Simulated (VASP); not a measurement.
A run of VASP 6.6.1:

File INCAR:

```
PREC = Accurate ; ENCUT = 520
EDIFF = 1E-6 ; ISMEAR = 0
SIGMA = 0.1 ; LREAL = False
LASPH = True ; NELM = 80
ALGO = Normal ; ISIF = 2
LWAVE = False ; LCHARG = False
GGA = PE ; NBANDS = 29
```

KPOINTS

```
regular mesh
0
Gamma
  4 4 4
```

POSCAR

```
GeI
1.0
    2.2431373587     -5.9185482337      0.0000000000
    2.2431373587      5.9185482337      0.0000000000
    0.0000000000      0.0000000000      4.4559620505
Ge I
2 2
Direct
    0.8540000000      0.1460000000      0.7500000000
    0.1460000000      0.8540000000      0.2500000000
    0.5500000000      0.4500000000      0.7500000000
    0.4500000000      0.5500000000      0.2500000000
```

Potentials or basis: VASP PAW PBE potentials, release 64 (Ge_d, I).

Run with:

```console
$ cat potpaw_PBE.64/Ge_d/POTCAR potpaw_PBE.64/I/POTCAR > POTCAR
$ mpirun -np 1 vasp_std > vasp.out
```

Hardware: 1 thread of Intel Xeon 8259CL, with other jobs on the host.

Q: How long does it take, and how much memory?

A: Run time: 69 s on 1 thread of Intel Xeon 8259CL (shared host), peak memory 0.3 GiB. Counts: scf iterations 12, k points 21.
